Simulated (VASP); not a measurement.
# NbTe2: single point with PBE

System: NbTe2, a slab with vacuum.

```xyz
9
Lattice="3.6150 0.0001 0.0000 -1.8074 9.7415 0.0000 0.0000 0.0000 13.1424" Properties=species:S:1:pos:R:3 pbc="T T T"
Nb    0.0004    0.7484    6.4761
Nb   -0.0003    6.2163    6.6664
Nb    1.8075    3.4823    6.5712
Te    1.8074    7.8545    5.1993
Te    1.8080    1.4378    4.5000
Te    0.0002    4.5039    4.5969
Te    0.0004    8.8516    7.9431
Te    1.8071    5.5269    8.6424
Te   -0.0001    2.4608    8.5455
```

```yaml
Program: VASP 6.6.1
Task: single point
Functional: PBE
Potentials_or_basis: VASP PAW PBE potentials, release 64 (Nb_sv, Te)
Cutoff: 400 eV
k_mesh: 10 × 4 × 1
Occupations: gaussian, width 0.05 eV
Spin: no spin polarisation
```

The largest force is 0.008 eV/Å. The band gap on the k mesh is zero (an odd number of electrons rules out a gap without spin polarisation).

Forces in eV/Å, atoms in the order of the input:
```
Nb   0.000  0.002  0.002
Nb   0.000 -0.002 -0.002
Nb   0.000  0.000  0.000
Te   0.000 -0.002  0.008
Te   0.000  0.001  0.004
Te   0.000  0.001  0.003
Te   0.000  0.002 -0.008
Te   0.000 -0.001 -0.004
Te   0.000 -0.001 -0.003
```

Levels at points of the mesh, in eV from the Fermi level:
```tsv
k point	band 35	band 36	band 37	band 38	band 39	band 40
(0.00, 0.00, 0.00)	-0.43	-0.26	-0.24	0.20	0.45	0.88
(0.50, 0.00, 0.00)	-1.40	-1.05	-0.92	-0.64	1.20	1.48
(0.00, 0.50, 0.00)	-0.44	-0.10	-0.08	0.16	0.20	0.84
(0.50, 0.50, 0.00)	-1.40	-1.05	-0.92	-0.64	1.20	1.48
```

It took 20 min on 1 thread of Intel Xeon 8259CL, with other jobs on the host, peak memory 0.52 GiB.

Caveat: spin-orbit coupling is left out, which moves the levels of the heavy elements.
